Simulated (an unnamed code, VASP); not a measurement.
## BaO in VASP and in the unnamed code

POSCAR

```
BaO
1.0
    0.0000000000      2.7720143000      2.7720143000
    2.7720143000      0.0000000000      2.7720143000
    2.7720143000      2.7720143000      0.0000000000
Ba O
1 1
Direct
    0.0000000000      0.0000000000      0.0000000000
    0.5000000000      0.5000000000      0.5000000000
```

INCAR.step1

```
SYSTEM = BaO
PREC = Accurate
ENCUT = 520
EDIFF = 1E-5
ISMEAR = -1
SIGMA = 0.02
LREAL = .FALSE.
LASPH = .TRUE.
NELM = 120
ALGO = Normal
ISIF = 2
LWAVE = .TRUE.
GGA = PE
NBANDS = 15
GGA_COMPAT = .FALSE.
KPAR = 4
```

Contents of INCAR.step2:

```
SYSTEM = BaO
PREC = Accurate
ENCUT = 520
EDIFF = 1E-6
ISMEAR = -1
SIGMA = 0.02
LREAL = .FALSE.
LASPH = .TRUE.
NELM = 120
ALGO = Normal
ISIF = 2
LWAVE = .FALSE.
LCHARG = .TRUE.
GGA = PE
LHFCALC = .TRUE.
AEXX = 0.25
PRECFOCK = Normal
LVHAR = .TRUE.
ISTART = 1
NBANDS = 15
GGA_COMPAT = .FALSE.
KPAR = 4
```

Contents of KPOINTS:

```
Automatic mesh
0
G
  8 8 8
  0 0 0
```

Input for the unnamed code:

```yaml
crystal:
  lattice:
    - [0.0, 2.7720143, 2.7720143]
    - [2.7720143, 0.0, 2.7720143]
    - [2.7720143, 2.7720143, 0.0]
  atoms:
    - { symbol: Ba, position: [0.0, 0.0, 0.0] }
    - { symbol: O, position: [0.5, 0.5, 0.5] }
  symmetry: { tolerance: 0.0003 }
hamiltonian:
  xc: pbe0
  pseudopotentials: { kind: paw, paw: { folder: soft_1 } }
basis:
  ecutwfc: 420
magnetization:
  spin_polarized: false
scf:
  occupations: { method: fermi_dirac, width: 0.02 }
kpoints:
  mp_grid: { grid: [8, 8, 8], shift: [0, 0, 0] }
output:
  forces: true
  stress: true
  eigenvalues: true
  bader: true
  populations: true
  elf: true
  write_potential: true
  write_density: true
  volumetric_format: npy
  dos:
    e_range: [-12, 8]
    de: 0.05
    projected: { site_lists: { Ba: [Ba], O: [O] } }
```

Alike in both runs: task single point; functional PBE0; k mesh 8 × 8 × 8; occupations fermi-dirac, width 0.02 eV; no spin polarisation.

|  | VASP | unnamed code |
| --- | --- | --- |
| version | VASP 6.6.1 | unnamed code |
| potentials or method | VASP PAW PBE potentials, release 64 (Ba_sv, O) | PAW plane waves |
| plane-wave cutoff (eV) | 520 | 420 |
| valence electrons in the cell | 16 | 16 |

|  | VASP | unnamed code | unnamed code less VASP |
| --- | --- | --- | --- |
| gap on the k mesh at the Fermi level (eV) | 3.99 | 4.06 | +0.066 |
| pressure (GPa) | 1.0 | -0.5 | -1.58 |

With one functional, cell and mesh, what is left measures potentials, basis and numerics. The unnamed code's warnings: stress exchange threshold loose, stress scf threshold loose.

Spin-orbit coupling is off throughout.

Cost of the runs:

|  | VASP | unnamed code |
| --- | --- | --- |
| wall time | not given | 48 s |
| run on | 4 cores (one MPI rank each) | 2 threads |
| processor | Intel Xeon Platinum 8488C (Sapphire Rapids) | Arm Neoverse V2 |
| launch command | `mpirun -np 4 vasp_std > vasp.out` | `dft run input.yaml --threads 2 --pin off --max-ram 5632MiB --backend cpu --events-out ev --progress --plain --runs-dir out` |

Each run was timed once on a shared host, so it is rough. A run may also have computed things that aren't shown. The unnamed code was a development build.
